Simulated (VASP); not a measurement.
Set up this calculation in VASP 6.6.1, as the native input.

```
Task                               : single point
Functional                         : HSE06
Potentials or basis                : VASP PAW PBE potentials, release 64 (Hf_pv, O)
Cutoff                             : 520 eV
k mesh                             : 6 × 6 × 6
Occupations                        : gaussian, width 0.01 eV
Spin                               : no spin polarisation
Dipole correction                  : no
Grid for exact exchange (PRECFOCK) : Normal
Further INCAR settings             : ALGO = Normal; EDIFF = 1e-06; NBANDS = 18
Share of exact exchange            : 0.25
Screening parameter                : 0.2079 1/Å
```

HfO2:

```xyz
3
Lattice="-0.0726 2.5072 2.5072 2.5072 -0.0726 2.5072 2.5072 2.5072 -0.0726" Properties=species:S:1:pos:R:3 pbc="T T T"
Hf    0.0000    0.0000    0.0000
O     1.2465    1.2465    1.2465
O     3.6954    3.6954    3.6954
```

This cell differs from its parent crystal: epitaxial 111 strain +2.0%.

These files were run (other wordings do the same):

POSCAR

```
HfO2
1.0
   -0.0725544609      2.5072115048      2.5072115048
    2.5072115048     -0.0725544609      2.5072115048
    2.5072115048      2.5072115048     -0.0725544609
Hf O
1 2
Direct
    0.0000000000      0.0000000000      0.0000000000
    0.2522285212      0.2522285212      0.2522285212
    0.7477714788      0.7477714788      0.7477714788
```

INCAR.step1

```
SYSTEM = HfO2
PREC = Accurate ; ENCUT = 520
EDIFF = 1E-5 ; ISMEAR = 0
SIGMA = 0.01 ; LREAL = .FALSE.
LASPH = .TRUE. ; NELM = 80
ALGO = Normal ; ISIF = 2
LWAVE = .TRUE. ; LCHARG = .FALSE.
GGA = PE ; NBANDS = 18
KPAR = 4
```

INCAR.step2

```
SYSTEM = HfO2
PREC = Accurate ; ENCUT = 520
EDIFF = 1E-6 ; ISMEAR = 0
SIGMA = 0.01 ; LREAL = .FALSE.
LASPH = .TRUE. ; NELM = 80
ALGO = Normal ; ISIF = 2
LWAVE = .FALSE. ; LCHARG = .FALSE.
GGA = PE ; LHFCALC = .TRUE.
HFSCREEN = 0.2079 ; PRECFOCK = Normal
ISTART = 1 ; NBANDS = 18
KPAR = 4
```

KPOINTS

```
regular mesh
0
G
  6 6 6
  0 0 0
```

Potentials or basis: VASP PAW PBE potentials, release 64 (Hf_pv, O).

Command:

```bash
$ cat potpaw_PBE.64/Hf_pv/POTCAR potpaw_PBE.64/O/POTCAR > POTCAR
$ cp INCAR.step1 INCAR
$ mpirun -np 4 vasp_std > vasp.out
$ cp INCAR.step2 INCAR
$ mpirun -np 4 vasp_std > vasp.out
```

It gave:

* Pressure: -9.1 GPa
* Largest force: 0.045 eV/Å
* Band gap on the k mesh: 5.33 eV

Caveat: the cell differs from its parent crystal (epitaxial 111 strain +2.0%); the cell stands under tension; the PAW data sets were made with another functional, which shifts forces and pressure a little; spin-orbit coupling is left out, which moves the levels of the heavy elements.

It took 51 min on 4 MPI ranks on Oxide Virtual Turin-like Processor, on a shared host, peak memory 0.24 GiB a rank.
